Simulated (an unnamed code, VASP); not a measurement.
## SrCl: VASP beside the unnamed code

```xyz
2
Lattice="3.9681 0.0000 0.0000 0.0000 3.9681 0.0000 0.0000 0.0000 3.9681" Properties=species:S:1:pos:R:3 pbc="T T T"
Sr    0.0000    0.0000    0.0000
Cl    1.9841    1.9841    1.9841
```

Change from the starting cell: species swapped into the HoPd type (Pm-3m, No. 221).

Alike in both runs: task relaxation of cell and atoms; functional PBE; k mesh 14 × 14 × 14; occupations gaussian, width 0.1 eV; no spin polarisation.

|  | VASP | unnamed code |
| --- | --- | --- |
| version | VASP 6.6.1 | unnamed code |
| potentials or method | VASP PAW PBE potentials, release 64 (Sr_sv, Cl) | scalar-relativistic, plane waves, PAW |
| plane-wave cutoff (eV) | 600 | 420 |
| valence electrons in the cell | 17 | 17 |

```csv
,VASP,unnamed code,unnamed code less VASP
"gap on the k mesh at the Fermi level, each at its own relaxed structure (eV)",none,none,-
relaxed volume (Å³/atom),29.37,29.28,-0.091
relaxed length of the cell vector where the two differ most in proportion (Å),3.887,3.883,-0.0040
```

A gap of «none» marks a metal or a gap that the smearing closes.

Run times:

- unnamed code: 13 s of wall time on 1 thread of an Intel Xeon 6975P-C (Granite Rapids), started by `dft run input.yaml --threads 1 --pin off --max-ram 2560MiB --backend cpu --events-out ev --progress --plain --runs-dir out`.

Each time is that of a single run on a host shared with other jobs, which can slow it. The unnamed code's time covers its whole relaxation, of 4 steps. The unnamed code was a development build.
